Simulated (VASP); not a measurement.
Crystal: TiCo3.

```
CELL_PARAMETERS angstrom
3.57100 0.00000 0.00000
0.00000 3.57100 0.00000
0.00000 0.00000 3.57100
ATOMIC_POSITIONS crystal
Ti 0.00000 0.00000 0.00000
Co 0.00000 0.50000 0.50000
Co 0.50000 0.00000 0.50000
Co 0.50000 0.50000 0.00000
```

Base run:

```yaml
Program: VASP 6.6.1
Functional: PBEsol
Potentials_or_basis: VASP PAW PBE potentials, release 64 (Ti_sv, Co)
Cutoff: 600 eV
k_mesh: 12 × 12 × 12
Occupations: gaussian, width 0.1 eV
Spin: collinear spin, ferromagnetic start
Starting_moments: "[0.0, 0.3, 0.3, 0.3] μB"
```

Its results: pressure -8.0 GPa; net moment 1.12 μB per cell; site moments Ti -0.15; Co +0.44 μB.

Q: The run is repeated on the same cell with these changes: k mesh from 12 × 12 × 12 to 6 × 6 × 6; moments at the start from [0.0, 0.3, 0.3, 0.3] to [0.0, 3.0, 3.0, 3.0]. What comes out?

A: Pressure -7.0 GPa; net moment 0.35 μB per cell; site moments Ti -0.03; Co +0.14 μB.

Caveats: the cell stands under tension; the PAW data sets were made with another functional, which shifts forces and pressure a little.

Run times: of two timed runs behind this (PBEsol single point; inputs of 4 atoms), the shorter took 7.7 min of wall time and the longer 9.4 min, on one MPI rank of virtual AMD Turin. Launch command: `mpirun -np 1 vasp_std > vasp.out`. The hosts were shared with other jobs, which can slow a run.
